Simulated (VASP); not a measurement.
# Al2Cu in VASP: further runs, part 2 of 2

VASP 6.6.1. Earlier steps stand in the parts before.

## Step 3: Relaxation of the atoms, PBE+D3(BJ)

INCAR reads:

```
  ALGO = Normal
  EDIFF = 1E-6
  EDIFFG = -0.08
  ENCUT = 520
  GGA = PE
  IBRION = 2
  ISIF = 2
  ISMEAR = -1
  IVDW = 12
  LASPH = T
  LCHARG = F
  LREAL = F
  LWAVE = F
  NELM = 80
  NSW = 45
  PREC = Accurate
  SIGMA = 0.1
```

KPOINTS reads:

```
k-points
0
Gamma
  2 2 1
```

POSCAR reads:

```
Al2Cu
1.0
    5.7426620000      0.0000000000      0.0000000000
    0.0000000000      5.7021880000      0.0000000000
    0.0000000000      0.0000000000     16.3069960000
Al Cu
8 4
Selective dynamics
Direct
    0.7500000000      0.7500000000      0.1493632000  T T T
    0.2500000000      0.7500000000      0.1493632000  T T T
    0.2500000000      0.2500000000      0.1493632000  T T T
    0.7500000000      0.2500000000      0.1493632000  T T T
    0.2500000000      0.7500000000      0.3254429000  T T T
    0.7500000000      0.7500000000      0.3254429000  T T T
    0.7500000000      0.2500000000      0.3254429000  T T T
    0.2500000000      0.2500000000      0.3254429000  T T T
    0.0000000000      0.5000000000      0.0613234000  F F F
    0.5000000000      0.0000000000      0.0613234000  F F F
    0.5000000000      0.5000000000      0.2374031000  T T T
    0.0000000000      0.0000000000      0.2374031000  T T T
```

Potentials or basis: VASP PAW PBE potentials, release 64 (Al, Cu).

The run is started by

```
$ cat potpaw_PBE.64/Al/POTCAR potpaw_PBE.64/Cu/POTCAR > POTCAR
$ mpirun -np 1 vasp_std > vasp.out
```

OUTCAR:

```text
EDIFF = 1E-6
   EDIFFG = -0.08
   ENCUT = 520
   GGA = PE
   IBRION = 2
   ISIF = 2
   ISMEAR = -1
   IVDW = 12
   LASPH = T
   LREAL = F
   NELM = 80
   NSW = 45
   PREC = Accurate
 IVDW          = 12

 ion  position               nearest neighbor table
   1  0.750  0.750  0.149-   9 2.48  10 2.48  11 2.48  12 2.48   4 2.85   4 2.85   6 2.87   2 2.87
                             2 2.87
   2  0.250  0.750  0.149-   9 2.48  10 2.48  11 2.48  12 2.48   3 2.85   3 2.85   5 2.87   1 2.87
                             1 2.87
   3  0.250  0.250  0.149-   9 2.48  10 2.48  11 2.48  12 2.48   2 2.85   2 2.85   8 2.87   4 2.87
                             4 2.87
   4  0.750  0.250  0.149-   9 2.48  10 2.48  11 2.48  12 2.48   1 2.85   1 2.85   7 2.87   3 2.87
                             3 2.87
   5  0.250  0.750  0.325-  11 2.48  12 2.48   8 2.85   8 2.85   2 2.87   6 2.87   6 2.87
   6  0.750  0.750  0.325-  11 2.48  12 2.48   7 2.85   7 2.85   1 2.87   5 2.87   5 2.87
   7  0.750  0.250  0.325-  11 2.48  12 2.48   6 2.85   6 2.85   4 2.87   8 2.87   8 2.87
   8  0.250  0.250  0.325-  11 2.48  12 2.48   5 2.85   5 2.85   3 2.87   7 2.87   7 2.87
   9  0.000  0.500  0.061-   1 2.48   2 2.48   3 2.48   4 2.48
  10  0.500  0.000  0.061-   1 2.48   2 2.48   3 2.48   4 2.48
  11  0.500  0.500  0.237-   5 2.48   6 2.48   7 2.48   8 2.48   1 2.48   2 2.48   3 2.48   4 2.48

  12  0.000  0.000  0.237-   5 2.48   6 2.48   7 2.48   8 2.48   1 2.48   2 2.48   3 2.48   4 2.48

  LATTYP: Found a simple orthorhombic cell.
 ALAT       =     5.7021880000
 B/A-ratio  =     1.0070979771
 C/A-ratio  =     2.8597787376

  Lattice vectors:

 A1 = (   0.0000000000,  -5.7021880000,   0.0000000000)
 A2 = (   5.7426620000,   0.0000000000,   0.0000000000)
 A3 = (   0.0000000000,   0.0000000000,  16.3069960000)
[... 195 lines left out ...]
 conjugate gradient relaxation of ions
 non-spin polarized calculation
  energy-cutoff  :      520.00
  volume of cell :      533.98
 maximum number of plane-waves:     14414
 NGX is ok and might be reduce to    48

--------------------------------------- Ionic step        1  -------------------------------------------

 number of electron      67.9999952 magnetization

 Free energy of the ion-electron system (eV)
  ---------------------------------------------------
  ext. energy  EPLUGINS =         0.00000000
  ---------------------------------------------------
  free energy    TOTEN  =       -41.57627020 eV

  energy without entropy =      -41.42418139  energy(sigma->0) =      -41.50022580

------------------------ aborting loop because EDIFF is reached ----------------------------------------

 Edisp (eV)   -2.79962

 E8    (eV) :    -1.3013
[... 191 lines left out ...]
--------------------------------------- Ionic step        5  -------------------------------------------

 number of electron      67.9999952 magnetization

 Free energy of the ion-electron system (eV)
  ---------------------------------------------------
  ext. energy  EPLUGINS =         0.00000000
  ---------------------------------------------------
  free energy    TOTEN  =       -41.88945865 eV

  energy without entropy =      -41.79857798  energy(sigma->0) =      -41.84401832

 E-fermi :   0.3018     XC(G=0):  -4.9468

 val. band max:        0.1414621777   @ k =   0.0000   0.0000   0.0000
 cond. band min:       0.5856691452   @ k =   0.5000   0.0000   0.0000
 fundamental gap:      0.4442069675
 Fermi energy:         0.3018319505

 k-point     1 :       0.0000    0.0000    0.0000
  band No.  band energies     occupation
      1      -9.4264      2.00000
      2      -7.5035      2.00000
      3      -5.5262      2.00000
      4      -5.4498      2.00000
      5      -5.3446      2.00000
      6      -5.0363      2.00000
[... 208 lines left out ...]
  FREE ENERGIE OF THE ION-ELECTRON SYSTEM (eV)
  ---------------------------------------------------
  free  energy   TOTEN  =       -44.6397317949 eV

  energy  without entropy=      -44.5488511219  energy(sigma->0) =      -44.59429146

 reached required accuracy - stopping structural energy minimisation
```

OSZICAR:

```text
N       E                     dE             d eps       ncg     rms          rms(c)
DAV:   1     0.469867067274E+03    0.46987E+03   -0.23723E+04   328   0.139E+03
DAV:   2    -0.391868574046E+01   -0.47379E+03   -0.45907E+03   331   0.326E+02
DAV:   3    -0.470802737739E+02   -0.43162E+02   -0.41234E+02   408   0.136E+02
[... 58 lines left out ...]
DAV:   4    -0.418895082471E+02    0.12676E-03   -0.27512E-04   503   0.224E-01    0.521E-02
DAV:   5    -0.418894758071E+02    0.32440E-04   -0.30244E-04   512   0.418E-01    0.301E-02
DAV:   6    -0.418894576214E+02    0.18186E-04   -0.96353E-05   480   0.256E-01    0.679E-03
DAV:   7    -0.418894585806E+02   -0.95919E-06   -0.17461E-05   421   0.393E-02    0.427E-03
DAV:   8    -0.418894586540E+02   -0.73463E-07   -0.95360E-07   174   0.225E-02
   5 F= -.44639732E+02 E0= -.44594291E+02  d E =-.484417E-02
```

It took 8.8 min on 1 thread of Oxide Virtual Turin-like, shared host; peak memory 0.58 GiB.

Results:

| Item | Value |
| --- | --- |
| Free energy | -44.6397 eV |
| Energy gained by relaxing | 22.0 meV/atom |
| Ionic steps | 5 |
| Band gap on the k mesh | zero (bands 34 and 35 overlap by 0.58 eV) |
| Dispersion energy per atom | -0.229 eV |

The path:
| step | energy change (eV) | largest force on free atoms (eV/Å) | pressure (GPa) |
| --- | --- | --- | --- |
| 1 | 0.0000 | 0.7667 | -0.76 |
| 2 | -0.1373 | 0.5075 | -0.97 |
| 3 | -0.2588 | 0.1586 | -1.33 |
| 4 | -0.2590 | 0.1627 | -1.35 |
| 5 | -0.2638 | 0.0736 | -1.39 |

Final structure:
```
Al Cu
1.0
     5.74266    0.00000    0.00000
     0.00000    5.70219    0.00000
     0.00000    0.00000   16.30700
Al Cu
8 4
Direct
  0.75000 0.75000 0.14220
  0.25000 0.75000 0.14220
  0.25000 0.25000 0.14220
  0.75000 0.25000 0.14220
  0.25000 0.75000 0.33066
  0.75000 0.75000 0.33066
  0.75000 0.25000 0.33066
  0.25000 0.25000 0.33066
  0.00000 0.50000 0.06132
  0.50000 0.00000 0.06132
  0.50000 0.50000 0.23759
  0.00000 0.00000 0.23759
```

Caveat: the k points lie up to 0.55 Å⁻¹ apart, too coarse for converged energies and pressures of a metal; there is no dipole correction, which matters where the two faces differ.

The gap in the log of VASP goes by the Fermi energy; the results here count the filled bands.